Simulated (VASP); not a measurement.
Input of a VASP 6.6.1 run:

INCAR

```
PREC     = Accurate       # precision mode
ENCUT    = 600            # plane-wave cutoff, eV
EDIFF    = 1E-6           # SCF threshold, eV
ISMEAR   = 0              # smearing method
SIGMA    = 0.05           # smearing width, eV
LREAL    = F              # projectors in reciprocal space
LASPH    = T              # aspherical terms in the spheres
NELM     = 120            # most SCF steps
ALGO     = Normal         # electronic algorithm
ISIF     = 2              # what is computed and relaxed
LWAVE    = F              # write WAVECAR
LCHARG   = F              # write CHGCAR
GGA      = CA             # functional
NBANDS   = 20             # bands
GGA_COMPAT= F
```

File KPOINTS:

```
Automatic mesh
0
Gamma
  12 12 12
```

File POSCAR:

```
Al2O3
1.0
    1.6167343789      0.9334220288      4.9696032860
   -1.6167343789      0.9334220288      4.9696032860
    0.0000000000     -1.8668440577      4.9696032860
Al O
2 3
Direct
    0.8070612800      0.8070612800      0.8070612800
    0.3067396100      0.3067396100      0.3067396100
    0.9718274100      0.9718274100      0.9718274100
    0.4178758700      0.4178758700      0.4178758700
    0.1934948100      0.1934948100      0.1934948100
```

Potentials or basis: VASP PAW LDA potentials, release 64 (Al, O).

Run with:

```bash
$ cat potpaw_LDA.64/Al/POTCAR potpaw_LDA.64/O/POTCAR > POTCAR
$ mpirun -np 1 vasp_std > vasp.out
```

Problem. Estimate the largest force.

Solution. 3.454 eV/Å.

Problem. What does it give for the band gap on the k mesh?

Solution. 3.21 eV (least direct gap 3.36 eV).

Problem. Predict the pressure.

Solution. 2.3 GPa.

Stress tensor (GPa, compression positive):
```
-22.40   0.00   0.00
  0.00 -22.40   0.00
  0.00   0.00  51.71
```

Caveat: forces of over 1 eV/Å act on the atoms, so gaps and moduli don't describe the material at rest. A k mesh can miss the band edges.

Timing: the LDA single point behind this (5 atoms in its input) took 12 min (wall time) on one MPI rank of AMD EPYC 7R43 (Zen 3). The host was shared with other jobs.
